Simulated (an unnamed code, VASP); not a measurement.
## GaSb: VASP beside the unnamed code

```
Ga Sb
1.0
     0.00000    3.05900    3.05900
     3.05900    0.00000    3.05900
     3.05900    3.05900    0.00000
Ga Sb
1 1
Direct
  0.00000 0.00000 0.00000
  0.27702 0.24388 0.24597
```

Alike in both runs: task single point; functional PBE; k mesh 10 × 10 × 10; occupations gaussian, width 0.05 eV; no spin polarisation.

|  | VASP | unnamed code |
| --- | --- | --- |
| version | VASP 6.6.1 | unnamed code |
| potentials or method | VASP PAW PBE potentials, release 64 (Ga_d, Sb), cutoff 520 eV | scalar-relativistic, plane waves, PAW |
| valence electrons in the cell | 18 | 28 |

```tsv
	VASP	unnamed code	unnamed code less VASP
gap on the k mesh at the Fermi level (eV)	0.14	0.14	-0.001
pressure (GPa)	2.6	2.6	-0.08
traceless stress, the component that is largest in VASP (GPa)	-1.63	-1.61	+0.018
rms of the force components (eV/Å)	0.528	0.523	-0.0057
```

Atom by atom the forces differ by 0.006 eV/Å (rms over components). VASP's potentials hold 18 valence electrons a cell and the unnamed code's 28, so a difference there can come from the potentials and not from the codes.

Neither program's run includes spin-orbit coupling.

Time and hardware:

- unnamed code: 78 s of wall time on 2 threads of an Arm Neoverse N1, started by `dft run input.yaml --threads 2 --pin off --max-ram 4096MiB --backend cpu --events-out ev --progress --plain --runs-dir out`.

Each time is that of a single run on a shared host, so it is rough. A run may also have computed things that aren't shown. The unnamed code was a development build.
